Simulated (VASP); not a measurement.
Input of a VASP 6.6.1 run:

File INCAR:

```
SYSTEM = As
PREC = Accurate
ENCUT = 400
EDIFF = 1E-6
ISMEAR = 0
SIGMA = 0.03
LREAL = .False.
LASPH = .True.
NELM = 120
ALGO = Normal
ISIF = 2
LWAVE = .False.
LCHARG = .False.
LDIPOL = .True.
IDIPOL = 3
DIPOL = 0.5 0.5 0.289
GGA = PE
NBANDS = 12
GGA_COMPAT = .False.
NELMDL = -8
```

KPOINTS

```
Automatic mesh
0
Gamma
  12 12 1
  0 0 0
```

Contents of POSCAR:

```
As
1.0
    3.6048451360      0.0000000000      0.0000000000
   -1.8024225680      3.1218874645      0.0000000000
    0.0000000000      0.0000000000     26.6000000028
As
2
Direct
    0.3333333333      0.6666666667      0.2633235158
    0.6666666667      0.3333333333      0.3156238525
```

Potentials or basis: VASP PAW PBE potentials, release 64 (As).

Command:

```sh
$ cat potpaw_PBE.64/As/POTCAR > POTCAR
$ mpirun -np 1 vasp_std > vasp.out
```

(1) Predict the band gap on the k mesh.

(2) Predict the largest force.

## Answers

(1) 1.64 eV (least direct gap 1.95 eV).

(2) 0.085 eV/Å.

Run time: the PBE single point behind this (2 atoms in its input) needed 77 s of wall time on one MPI rank of Intel Xeon 8481C. The host was shared, so the time is rough.
